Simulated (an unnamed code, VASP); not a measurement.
**LaNb2F3 in VASP and in the unnamed code**

```
CELL_PARAMETERS angstrom
2.59176 1.49635 4.48131
-2.59176 1.49635 4.48131
0.00000 -2.99271 4.48131
ATOMIC_POSITIONS crystal
La 0.00000 0.00000 0.00000
Nb 0.71058 0.71058 0.71058
Nb 0.28942 0.28942 0.28942
F 0.00000 0.50000 0.00000
F 0.50000 0.00000 0.00000
F 0.00000 0.00000 0.50000
```

Change from the starting cell: species swapped into the Hf2Al3Ag type (R-3m, No. 166).

Alike in both runs: functional PBE; k mesh 6 × 6 × 6; occupations gaussian, width 0.1 eV; no spin polarisation.

The unnamed code relaxed the structure, and its values are those at the end. VASP's run is a single point on that final structure, the one shown.

```csv
,VASP,unnamed code
version,VASP 6.6.1,unnamed code
potentials or method,"VASP PAW PBE potentials, release 64 (La, Nb_sv, F)","scalar-relativistic, plane waves, PAW"
plane-wave cutoff (eV),520,420
valence electrons in the cell,58,58
```

|  | VASP | unnamed code | unnamed code less VASP |
| --- | --- | --- | --- |
| gap on the k mesh at the Fermi level (eV) | none | none | - |
| pressure (GPa) | -0.1 | 0.1 | +0.20 |
| rms of the force components (eV/Å) | 0.004 | 0.008 | +0.0034 |

A gap of «none» marks a metal or a gap that the smearing closes.

Spin-orbit coupling is off throughout.

Time and hardware:

- unnamed code: 110 s of wall time on 1 thread of an Intel Xeon 6975P-C (Granite Rapids), started by `dft run input.yaml --threads 1 --pin off --max-ram 2560MiB --backend cpu --events-out ev --progress --plain --runs-dir out`.

Each run was timed once on a shared host, so it is rough. The unnamed code's time covers its whole relaxation, of 16 steps. The unnamed code was a development build.
